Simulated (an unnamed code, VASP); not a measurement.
## One calculation of PtSe2, two programs

The input POSCAR:

```
PtSe2
1.0
    3.7240000000      0.0000000000      0.0000000000
   -1.8620000000      3.2250786037      0.0000000000
    0.0000000000      0.0000000000      5.0620000000
Pt Se
1 2
Direct
   -0.0200000000     -0.0100000000      0.0075000000
    0.3533333333      0.6766666667      0.2425000000
    0.6666666667      0.3333333333      0.7500000000
```

The input INCAR.step1:

```
PREC = Accurate ; ENCUT = 520
ISMEAR = -1 ; SIGMA = 0.05
LREAL = False ; LASPH = True
NELM = 60 ; NBANDS = 18
GGA = PE ; ALGO = Normal
EDIFF = 1E-4 ; LWAVE = True
LCHARG = False
```

INCAR.step2

```
PREC = Accurate ; ENCUT = 520
EDIFF = 1E-8 ; ISMEAR = -1
SIGMA = 0.05 ; LREAL = False
LASPH = True ; NELM = 60
ALGO = Normal ; ISIF = 2
LWAVE = False ; LCHARG = False
METAGGA = R2SCAN ; LMIXTAU = True
LEFG = True ; NBANDS = 18
ISTART = 1
```

The input KPOINTS:

```
regular mesh
0
Gamma
  9 9 6
```

Input for the unnamed code:

```yaml
crystal:
  lattice:
    - [3.724, 0.0, 0.0]
    - [-1.862, 3.2250786037, 0.0]
    - [0.0, 0.0, 5.062]
  atoms:
    - { symbol: Pt, position: [-0.02, -0.01, 0.0075] }
    - { symbol: Se, position: [0.3533333333, 0.6766666667, 0.2425] }
    - { symbol: Se, position: [0.6666666667, 0.3333333333, 0.75] }
kpoints:
  mp_grid: { grid: [9, 9, 6] }
scf:
  occupations: { method: fermi_dirac, width: 0.05 }
hamiltonian:
  xc: r2scan
  pseudopotentials: { kind: paw }
output:
  forces: true
  stress: true
  eigenvalues: true
  efg: { contact_densities: true }
  populations: true
```

Change from the starting cell: shortest bond scaled by 0.94, PAW files.

Alike in both runs: task electric field gradients; functional r2SCAN; k mesh 9 × 9 × 6; occupations fermi-dirac, width 0.05 eV; no spin polarisation.

```csv
,VASP,unnamed code
version,VASP 6.6.1,unnamed code
potentials or method,"VASP PAW PBE potentials, release 64 (Pt, Se)","PAW with the unnamed code's default frozen-core files, scalar-relativistic"
plane-wave cutoff (eV),520,500
valence electrons in the cell,22,50
```

```csv
,VASP,unnamed code,unnamed code less VASP
pressure (GPa),7.2,7.1,-0.12
"traceless stress, the component that is largest in VASP (GPa)",-2.70,-2.69,+0.003
rms of the force components (eV/Å),0.996,0.990,-0.0065
size of Vzz on the site where it differs most (V/Å²),153.9,93.2,-60.67
```

VASP's potentials were made for PBE, not for r2SCAN. Atom by atom the forces differ by 0.009 eV/Å (rms over components). VASP's potentials hold 22 valence electrons a cell and the unnamed code's 50, so a difference there can come from the potentials and not from the codes.

Neither program's run includes spin-orbit coupling.

Run times:

|  | unnamed code | VASP |
| --- | --- | --- |
| wall time | 25 s | not given |
| run on | 1 thread | 1 core |
| processor | Intel Xeon 6975P-C (Granite Rapids) | Intel Xeon 6975P-C (Granite Rapids) |
| launch command | `dft run input.yaml --threads 1 --pin off --max-ram 3072MiB --backend cpu --events-out ev --progress --plain --runs-dir out` | `mpirun -np 1 vasp_std > vasp.out` |

Each run was timed once on a host shared with other jobs, which can slow it. A time includes anything else that the run computed. The unnamed code was a development build.
